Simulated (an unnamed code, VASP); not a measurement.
## One calculation of Te2Mo, two programs

```xyz
3
Lattice="3.4189 0.0000 0.0000 -1.7095 2.9609 0.0000 0.0000 0.0000 31.5342" Properties=species:S:1:pos:R:3 pbc="T T T"
Mo    0.0000    1.9739    9.0000
Te    1.7095    0.9870   10.8432
Te    1.7095    0.9870    7.1568
```

Change from the starting cell: hydrostatic strain -4.0%.

Alike in both runs: task single point; functional PBE; k mesh 12 × 12 × 1; occupations fermi-dirac, width 0.02 eV; no spin polarisation.

```csv
,VASP,unnamed code
version,VASP 6.6.1,unnamed code
potentials or method,"VASP PAW PBE potentials, release 64 (Mo_sv, Te)","plane waves, PAW"
plane-wave cutoff (eV),520,420
valence electrons in the cell,26,46
```

VASP gave:

| Property | Result |
| --- | --- |
| gap on the k mesh at the Fermi level (eV) | 1.19 |
| rms of the force components (eV/Å) | 0.123 |

**Question.** What did the unnamed code give for the same quantities?

**Answer.** gap on the k mesh at the Fermi level (eV): 1.19; rms of the force components (eV/Å): 0.117.

Atom by atom the forces differ by 0.006 eV/Å (rms over components). VASP's potentials hold 26 valence electrons a cell and the unnamed code's 46, so a difference there can come from the potentials and not from the codes.

Spin-orbit coupling is off throughout.

Cost of the runs:

- unnamed code: 5 s of wall time on 4 threads of an Arm Neoverse V2, started by `dft run input.yaml --threads 4 --pin off --max-ram 5529MiB --backend cpu --events-out ev --progress --plain --runs-dir out`.

Each time is that of a single run on a host shared with other jobs, which can slow it. A time includes anything else that the run computed. The unnamed code was a development build. These times show the scale of the cost.
